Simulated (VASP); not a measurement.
Here is a VASP 6.6.1 calculation.

Contents of POSCAR:

```
As
1.0
    4.7592707955      0.0000000000      0.0000000000
    0.0000000000      3.5975600743      0.0000000000
    0.0000000000      0.0000000000     28.2703730404
As
4
Direct
    0.0739131943      0.0000000000      0.3778726487
    0.4260868057      0.5000000000      0.3778726487
    0.5739131943      0.5000000000      0.2942090381
    0.9260868057      0.0000000000      0.2942090381
```

Contents of INCAR.step1:

```
SYSTEM = As
ALGO = Normal
DIPOL = 0.5 0.5 0.336
EDIFF = 1E-4
ENCUT = 520
GGA = PE
IDIPOL = 3
ISMEAR = 0
LASPH = .True.
LCHARG = .False.
LDIPOL = .True.
LREAL = .False.
LWAVE = .True.
NBANDS = 18
NELM = 100
PREC = Accurate
SIGMA = 0.01
```

File INCAR.step2:

```
SYSTEM = As
ALGO = Normal
DIPOL = 0.5 0.5 0.336
EDIFF = 1E-7
ENCUT = 520
IDIPOL = 3
ISIF = 2
ISMEAR = 0
ISTART = 1
LASPH = .True.
LCHARG = .False.
LDIPOL = .True.
LMIXTAU = .True.
LREAL = .False.
LWAVE = .False.
METAGGA = R2SCAN
NBANDS = 18
NELM = 100
PREC = Accurate
SIGMA = 0.01
```

The input KPOINTS:

```
k-points
0
Gamma
  6 8 1
  0 0 0
```

Potentials or basis: VASP PAW PBE potentials, release 64 (As).

Run with:

```sh
$ cat potpaw_PBE.64/As/POTCAR > POTCAR
$ cp INCAR.step1 INCAR
$ mpirun -np 1 vasp_std > vasp.out
$ cp INCAR.step2 INCAR
$ mpirun -np 1 vasp_std > vasp.out
```

(1) What does it give for the band gap on the k mesh?

(2) Predict the largest force.

Answers

(1) 1.02 eV.

(2) 0.039 eV/Å.

Caveat: the cell differs from its parent crystal (strain -1.0%); the PAW data sets were made with another functional, which shifts forces and pressure a little.

Timing: the r2SCAN single point behind this (4 atoms in its input) took 28 min on one MPI rank of Intel Xeon 8259CL. The host was shared with other jobs.
